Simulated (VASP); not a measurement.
# Al2Cu (I4/mmm) in VASP: vibrations by perturbation theory with PBEsol

Aim: the vibrations by perturbation theory of Al2Cu with PBEsol.

Everything below comes from runs of VASP 6.6.1. Logs are shortened: lines on timing, memory, paths and dates and some standing lists are left out, and cuts for length are marked.

### Step 1. The cell of the first run

The structure is tetragonal, space group I4/mmm (No. 139). Conventional cell: a = 4.061 Å, b = 4.061 Å, c = 5.702 Å, α = 90.00°, β = 90.00°, γ = 90.00°. Within 3.3 Å of Al (site symmetry -4m2) lie 4 Cu at 2.48 Å and 6 Al at 2.85 to 2.87 Å. Cu (site symmetry 4/mmm) has 8 Al at 2.48 Å within 3.3 Å.

### Step 2. Vibrations by perturbation theory, PBEsol

INCAR

```
PREC     = Accurate       # precision mode
ENCUT    = 520            # plane-wave cutoff, eV
EDIFF    = 1E-8           # SCF threshold, eV
ISMEAR   = 1              # smearing method
SIGMA    = 0.1            # smearing width, eV
LREAL    = False          # projectors in reciprocal space
LASPH    = True           # aspherical terms in the spheres
NELM     = 100            # most SCF steps
ALGO     = Normal         # electronic algorithm
ISIF     = 2              # what is computed and relaxed
LWAVE    = False          # write WAVECAR
LCHARG   = False          # write CHGCAR
GGA      = PS             # functional
NBANDS   = 16             # bands
IBRION   = 8              # ionic algorithm
NSW      = 1              # ionic steps
```

KPOINTS

```
Automatic mesh
0
Gamma
  10 10 10
```

POSCAR

```
Al2Cu
1.0
   -2.0303370000      2.0303370000      2.8510940000
    2.0303370000     -2.0303370000      2.8510940000
    2.0303370000      2.0303370000     -2.8510940000
Al Cu
2 1
Direct
    0.7500000000      0.2500000000      0.5000000000
    0.2500000000      0.7500000000      0.5000000000
    0.5000000000      0.5000000000      0.0000000000
```

Potentials or basis: VASP PAW PBE potentials, release 64 (Al, Cu).

The run is started by

```sh
cat potpaw_PBE.64/Al/POTCAR potpaw_PBE.64/Cu/POTCAR > POTCAR
mpirun -np 1 vasp_std > vasp.out
```

OUTCAR:

```text
PREC = Accurate
   ENCUT = 520
   EDIFF = 1E-8
   ISMEAR = 1
   LREAL = False
   LASPH = True
   NELM = 100
   ISIF = 2
   GGA = PS
   IBRION = 8
   NSW = 1

 ion  position               nearest neighbor table
   1  0.750  0.250  0.500-   3 2.48   3 2.48   3 2.48   3 2.48   2 2.85   2 2.85   2 2.87   2 2.87
                             2 2.87   2 2.87
   2  0.250  0.750  0.500-   3 2.48   3 2.48   3 2.48   3 2.48   1 2.85   1 2.85   1 2.87   1 2.87
                             1 2.87   1 2.87
   3  0.500  0.500  0.000-   2 2.48   1 2.48   1 2.48   2 2.48   1 2.48   2 2.48   2 2.48   1 2.48

  LATTYP: Found a body centered tetragonal cell.
 ALAT       =     4.0606740000
 C/A-ratio  =     1.4042466842

  Lattice vectors:

 A1 = (  -2.0303370000,   2.0303370000,   2.8510940000)
 A2 = (   2.0303370000,  -2.0303370000,   2.8510940000)
 A3 = (   2.0303370000,   2.0303370000,  -2.8510940000)

Analysis of symmetry for initial positions (statically):
=====================================================================
 Subroutine PRICEL returns:
 Original cell was already a primitive cell.

 Routine SETGRP: Setting up the symmetry group for a
 body centered tetragonal supercell.

 Subroutine GETGRP returns: Found 16 space group operations
 (whereof 16 operations were pure point group operations)
 out of a pool of 16 trial point group operations.

The static configuration has the point symmetry D_4h.

Analysis of symmetry for dynamics (positions and initial velocities):
=====================================================================
 Subroutine PRICEL returns:
 Original cell was already a primitive cell.

 Routine SETGRP: Setting up the symmetry group for a
 body centered tetragonal supercell.

 Subroutine GETGRP returns: Found 16 space group operations
 (whereof 16 operations were pure point group operations)
 out of a pool of 16 trial point group operations.

The dynamic configuration has the point symmetry D_4h.

 Subroutine INISYM returns: Found 16 space group operations
 (whereof 16 operations are pure point group operations),
 and found     1 'primitive' translations

----------------------------------------------------------------------------------------

                                     Primitive cell

  volume of cell :      47.0119

  direct lattice vectors                    reciprocal lattice vectors
    -2.030337000  2.030337000  2.851094000     0.000000000  0.246264536  0.175371279
     2.030337000 -2.030337000  2.851094000     0.246264536  0.000000000  0.175371279
     2.030337000  2.030337000 -2.851094000     0.246264536  0.246264536  0.000000000

  length of vectors
     4.046390202  4.046390202  4.046390202     0.302326491  0.302326491  0.348270647

  position of ions in fractional coordinates (direct lattice)
     0.750000000  0.250000000  0.500000000
     0.250000000  0.750000000  0.500000000
     0.500000000  0.500000000  0.000000000

  ion indices of the primitive-cell ions
   primitive index   ion index
                 1           1
                 2           2
                 3           3

----------------------------------------------------------------------------------------

 KPOINTS: Automatic mesh

Automatic generation of k-mesh.
 Grid dimensions read from file:
 generate k-points for:   10   10   10

 Generating k-lattice:

  Cartesian coordinates                     Fractional coordinates (reciprocal lattice)
     0.000000000  0.024626454  0.017537128     0.100000000  0.000000000 -0.000000000
     0.024626454  0.000000000  0.017537128     0.000000000  0.100000000 -0.000000000
     0.024626454  0.024626454  0.000000000     0.000000000  0.000000000  0.100000000

  Length of vectors
     0.030232649  0.030232649  0.034827065

  Shift w.r.t. Gamma in fractional coordinates (k-lattice)
     0.000000000  0.000000000  0.000000000

 Subroutine IBZKPT returns following result:
 ===========================================

 Found    102 irreducible k-points:
[... 57 lines left out ...]
   NELECT =      17.0000    total number of electrons
   NUPDOWN=      -1.0000    fix difference up-down
   EMIN   =  10.00;   EMAX   =-10.00  energy-range for DOS
   EFERMI =   0.00;   METHOD = LEGACY
   ISMEAR =     1;   SIGMA  =   0.10  broadening in eV -4-tet -1-fermi 0-gaus
   EFERMI_NEDOS =   21; number of points for ismear=-14 and -15
   IALGO  =     38    algorithm
   IMIX   =      4    mixing-type and parameters
     AMIX     =   0.40;   BMIX     =  1.00
     AMIX_MAG =   1.60;   BMIX_MAG =  1.00
  volume/ion in A,a.u.               =      15.67       105.75
  Fermi-wavevector in a.u.,A,eV,Ry     =   1.166331  2.204046 18.508391  1.360328
  Thomas-Fermi vector in A             =   2.302846
   LORBIT       =      0    0 simple, 1 ext, 2 COOP (PROOUT), +10 PAW based schemes
   GGA     = PS    functional components
   LHFCALC =     F    Hartree Fock is set to
   AEXX    =    0.0000 exact exchange contribution
   IVDW    =     0    specifies the selected vdW correction
   LEPSILON=     F    determine dielectric tensor
   LRPA    =     F    only Hartree local field effects (RPA)
 non-spin polarized calculation
 Methfessel and Paxton  Order N= 1 SIGMA  =   0.10
  energy-cutoff  :      520.00
  volume of cell :       47.01
 maximum number of plane-waves:      1295
   NGX = 15   NGY = 15   NGZ = 15

--------------------------------------- Ionic step        1  -------------------------------------------

 number of electron      17.0000003 magnetization

 Free energy of the ion-electron system (eV)
  ---------------------------------------------------
  ext. energy  EPLUGINS =         0.00000000
  ---------------------------------------------------
  free energy    TOTEN  =       -13.01819263 eV

  energy without entropy =      -13.01905832  energy(sigma->0) =      -13.01848119

 E-fermi :   7.0587     XC(G=0): -10.6289

 val. band max:        6.9608356097   @ k =  -0.2000  -0.3000   0.2000
 cond. band min:       7.0832197591   @ k =  -0.2000   0.2000   0.0000
 fundamental gap:      0.1223841494
 Fermi energy:         7.0586856658

 k-point     1 :       0.0000    0.0000    0.0000
  band No.  band energies     occupation
      1      -3.2080      2.00000
      2       2.4621      2.00000
      3       2.4696      2.00000
      4       2.4696      2.00000
      5       3.0297      2.00000
      6       3.0426      2.00000
[... 433 lines left out ...]
      3       2.1768      2.00000
      4       2.8194      2.00000
      5       2.8502      2.00000
      6       3.0491      2.00000
[... 8 lines left out ...]
     15      16.3299      0.00000
     16      17.1044      0.00000

 [... further k-points ...]

------------------------ aborting loop because EDIFF is reached ----------------------------------------

  FORCE on cell =-STRESS in cart. coord.  units (eV):
  Direction    XX          YY          ZZ          XY          YZ          ZX
  --------------------------------------------------------------------------------------
  -------------------------------------------------------------------------------------
  Total       -0.0609454     -0.0609454      0.2626598      0.0000000     -0.0000000      0.0000000
  in kB       -2.0770355     -2.0770355      8.9515111      0.0000000     -0.0000000      0.0000000
  external PRESSURE =       1.5991467 kB  Pullay stress =       0.0000000 kB

 VOLUME and BASIS-vectors are now :
 -----------------------------------------------------------------------------
  energy-cutoff  :      520.00
  volume of cell :       47.01
      direct lattice vectors                 reciprocal lattice vectors
    -2.030337000  2.030337000  2.851094000     0.000000000  0.246264536  0.175371279
     2.030337000 -2.030337000  2.851094000     0.246264536  0.000000000  0.175371279
     2.030337000  2.030337000 -2.851094000     0.246264536  0.246264536  0.000000000

 POSITION                                       TOTAL-FORCE (eV/Angst)
 -----------------------------------------------------------------------------------
     -0.00000      2.03034      1.42555         0.000000      0.000000     -0.000000
      2.03034     -0.00000      1.42555        -0.000000      0.000000      0.000000
      0.00000      0.00000      2.85109         0.000000     -0.000000      0.000000
 -----------------------------------------------------------------------------------
    total drift:                                0.000000     -0.000000      0.000000

  FREE ENERGIE OF THE ION-ELECTRON SYSTEM (eV)
  ---------------------------------------------------
  free  energy   TOTEN  =       -13.0181926302 eV

  energy  without entropy=      -13.0190583201  energy(sigma->0) =      -13.01848119

[... ionic steps 2 to 9 ...]

--------------------------------------- Ionic step       10  -------------------------------------------

------------------------ aborting loop because EDIFF is reached ----------------------------------------

[... ionic steps 11 to 11 ...]

--------------------------------------- Ionic step       12  -------------------------------------------

 Free energy of the ion-electron system (eV)
  ---------------------------------------------------
  ---------------------------------------------------
  free energy    TOTEN  =        -0.24200311 eV

  energy without entropy =       -0.24200311

------------------------ aborting loop because EDIFF is reached ----------------------------------------

 INTERNAL STRAIN TENSOR  FOR ION    3  DIRECTION 3   (eV/Angst):
 -----------------------------------------------------------------------------
     0.00529  0.00000  0.00000
     0.00000  0.00529 -0.00000
     0.00000  0.00000 -0.01813

 INTERNAL STRAIN TENSOR FOR ION    3 for displacements in x,y,z  (eV/Angst):
          X           Y           Z          XY          YZ          ZX
  --------------------------------------------------------------------------------
  x     0.00000     0.00000     0.00000     0.00000     0.00000     0.00000
  y     0.00000     0.00000     0.00000     0.00000     0.00000     0.00000
  z     0.00000     0.00000     0.00000     0.00000     0.00000     0.00000

 SECOND DERIVATIVES (NOT SYMMETRIZED)
 ------------------------------------
               1X          1Y          1Z          2X          2Y          2Z          3X          3Y          3Z
  1X    -6.240713    0.000000    0.000000    2.443478    0.000000    0.000000    3.797235    0.000000    0.000000
  1Y     0.000000   -6.240713    0.000000    0.000000    2.443478    0.000000    0.000000    3.797235    0.000000
  1Z     0.000000    0.000000   -6.578175    0.000000   -0.000000    2.797425    0.000000    0.000000    3.780751
  2X     2.443478    0.000000    0.000000   -6.240713    0.000000    0.000000    3.797235    0.000000    0.000000
  2Y     0.000000    2.443478    0.000000    0.000000   -6.240713    0.000000    0.000000    3.797235    0.000000
  2Z     0.000000   -0.000000    2.797425    0.000000    0.000000   -6.578175    0.000000    0.000000    3.780751
  3X     3.796157    0.000000    0.000000    3.796157    0.000000    0.000000   -7.592314    0.000000    0.000000
  3Y     0.000000    3.796157    0.000000    0.000000    3.796157    0.000000    0.000000   -7.592314    0.000000
  3Z     0.000000    0.000000    3.779150    0.000000    0.000000    3.779150    0.000000    0.000000   -7.558300

 Eigenvectors and eigenvalues of the dynamical matrix
 ----------------------------------------------------

   1 f  =    9.215549 THz    57.903005 2PiTHz  307.397642 cm-1    38.112433 meV
             X         Y         Z           dx          dy          dz
     -0.000000  2.030337  1.425547    -0.000000    0.000000   -0.707107
      2.030337 -0.000000  1.425547     0.000000   -0.000000    0.707107
      0.000000  0.000000  2.851094     0.000000   -0.000000   -0.000000
[... 43 lines left out ...]
   9 f/i=    0.000839 THz     0.005274 2PiTHz    0.027999 cm-1     0.003471 meV
             X         Y         Z           dx          dy          dz
     -0.000000  2.030337  1.425547    -0.000000    0.000000    0.479121
      2.030337 -0.000000  1.425547    -0.000000    0.000000    0.479121
      0.000000  0.000000  2.851094    -0.000000    0.000000    0.735449

--------------------------------------------------------------------------------------------------------

 ELASTIC MODULI CONTR FROM IONIC RELAXATION (kBar)
 Direction    XX          YY          ZZ          XY          YZ          ZX
 --------------------------------------------------------------------------------
 XX        -125.8602    125.8602      0.0000      0.0000      0.0000      0.0000
 YY         125.8602   -125.8602      0.0000      0.0000     -0.0000     -0.0000
 ZZ           0.0000      0.0000      0.0000      0.0000      0.0000      0.0000
 XY           0.0000      0.0000      0.0000      0.0000      0.0000      0.0000
 YZ           0.0000     -0.0000      0.0000      0.0000   -134.0451      0.0000
 ZX           0.0000     -0.0000      0.0000      0.0000      0.0000   -131.9502
 --------------------------------------------------------------------------------
```

Run time: 13 min. Hardware: 1 thread of Intel Xeon 8481C, shared host; peak memory 0.54 GiB.

Results:

| Item | Value |
| --- | --- |
| Highest phonon frequency at Γ | 307 cm⁻¹ |

Phonon frequencies in cm⁻¹ (negative: imaginary):
```
              q point                    frequencies
(0.000, 0.000, 0.000)  0 0 0 265 266 266 296 296 307
```

Caveat: the PAW data sets were made with another functional, which shifts forces and pressure a little.
